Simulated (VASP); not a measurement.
Write the native input for VASP 6.6.1 that does the following.

```yaml
Task: single point
Functional: PBE
Potentials_or_basis: VASP PAW PBE potentials, release 64 (B, C)
Cutoff: 600 eV
k_mesh: 4 × 4 × 4
Occupations: gaussian, width 0.2 eV
Spin: no spin polarisation
Dipole_correction: no
Further_INCAR_settings: ALGO = Normal; EDIFF = 1e-06; NBANDS = 23
```

The structure of B3C lies in POSCAR:

```
B3C
1.0
    2.0460622113      1.1812945685      3.3421123357
   -2.0460622113      1.1812945685      3.3421123357
    0.0000000000     -2.3625891369      3.3421123357
B C
6 2
Direct
    0.9912771076      0.2500000000      0.5087228924
    0.2500000000      0.5087228924      0.9912771076
    0.4912771076      0.0087228924      0.7500000000
    0.7500000000      0.4912771076      0.0087228924
    0.0087228924      0.7500000000      0.4912771076
    0.5087228924      0.9912771076      0.2500000000
    0.0000000000      0.0000000000      0.0000000000
    0.5000000000      0.5000000000      0.5000000000
```

The input as run:

INCAR

```
ALGO = Normal
EDIFF = 1E-6
ENCUT = 600
GGA = PE
GGA_COMPAT = F
ISIF = 2
ISMEAR = 0
LASPH = T
LCHARG = F
LREAL = F
LWAVE = F
NBANDS = 23
NELM = 120
PREC = Accurate
SIGMA = 0.2
```

KPOINTS

```
k-points
0
Gamma
  4 4 4
```

Potentials or basis: VASP PAW PBE potentials, release 64 (B, C).

Command:

```sh
$ cat potpaw_PBE.64/B/POTCAR potpaw_PBE.64/C/POTCAR > POTCAR
$ mpirun -np 1 vasp_std > vasp.out
```

It gave:

| Item | Value |
| --- | --- |
| Pressure | -0.3 GPa |
| Largest force | 0.011 eV/Å |
| Band gap on the k mesh | zero (band 13 reaches 9.94 eV, above the bottom of band 14 at 6.96 eV) |

Caveat: the k points lie up to 0.47 Å⁻¹ apart.

Run time: 23 s on 1 thread of AMD EPYC 9R45 (Zen 5), on a shared host, peak memory 0.16 GiB.
